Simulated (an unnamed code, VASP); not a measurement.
## Two plane-wave programs on SiC

```
Si C
1.0
     0.00000    2.16453    2.16453
     2.16453    0.00000    2.16453
     2.16453    2.16453    0.00000
Si C
1 1
Direct
  0.00000 0.00000 0.00000
  0.25000 0.25000 0.25000
```

Alike in both runs: functional LDA; k mesh 10 × 10 × 10; occupations gaussian, width 0.02 eV; no spin polarisation.

The unnamed code relaxed the structure, and its values are those at the end. VASP's run is a single point on that final structure, the one shown.

```csv
,VASP,unnamed code
version,VASP 6.6.1,unnamed code
potentials or method,"VASP PAW LDA potentials, release 64 (Si, C), cutoff 600 eV","scalar-relativistic, plane waves, PAW"
valence electrons in the cell,8,8
```

|  | VASP | unnamed code | unnamed code less VASP |
| --- | --- | --- | --- |
| gap on the k mesh at the Fermi level (eV) | 1.29 | 1.30 | +0.013 |
| least direct gap on the mesh (eV) | 4.52 | 4.54 | +0.017 |
| pressure (GPa) | 0.2 | 0.0 | -0.25 |

LDA's correlation is that of Perdew and Zunger in VASP and of Perdew and Wang (1992) in the unnamed code.

Run times:

- unnamed code: 3 s of wall time on 2 threads of an AMD EPYC 7R13 (Zen 3), started by `dft run input.yaml --threads 2 --pin off --max-ram 32768MiB --backend cpu --events-out ev --progress --plain --runs-dir out`.

Each time is that of a single run on a shared host, so it is rough. The unnamed code's time covers its whole relaxation, of 7 steps. The unnamed code was a development build. These times show the scale of the cost.
